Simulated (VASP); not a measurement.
Ga2SbAs, 4 atoms in the cell. The structure is trigonal, space group P3m1 (No. 156). The conventional cell has a = 4.220 Å, b = 4.220 Å, c = 6.960 Å, α = 90.00°, β = 90.00°, γ = 120.00°. Ga (site symmetry 3m) has 3 As at 2.56 Å and 1 Sb at 2.70 Å within 3.4 Å. Within 3.3 Å of Ga (site symmetry 3m) lie 1 As at 2.50 Å and 3 Sb at 2.63 Å. Within 3.5 Å of Sb (site symmetry 3m) lie 4 Ga at 2.63 to 2.70 Å. As (site symmetry 3m) has 4 Ga at 2.50 to 2.56 Å within 3.3 Å. 

```yaml
Program: VASP 6.6.1
Task: relaxation of cell and atoms
Functional: PBE
Potentials_or_basis: VASP PAW PBE potentials, release 64 (Ga_d, Sb, As)
Cutoff: 500 eV
k_mesh: 12 × 12 × 6
Occupations: fermi-dirac, width 0.15 eV
Spin: no spin polarisation
Dipole_correction: no
Further_INCAR_settings: ALGO = Normal; EDIFF = 1e-07; IBRION = 2; EDIFFG = -0.001; NSW = 80; ISIF = 3
```

Potentials or basis: VASP PAW PBE potentials, release 64 (Ga_d, Sb, As).

Launch:

```console
$ cat potpaw_PBE.64/Ga_d/POTCAR potpaw_PBE.64/Sb/POTCAR potpaw_PBE.64/As/POTCAR > POTCAR
$ mpirun -np 1 vasp_std > vasp.out
```

Hardware: 1 thread of Oxide Virtual Turin-like Processor, on a shared host.

Problem. Estimate the wall time of this run.

Solution. Wall time 27 min on 1 thread of Oxide Virtual Turin-like Processor (shared host), peak memory 0.38 GiB. Counts: scf iterations 83, k points 100, ion steps 15.
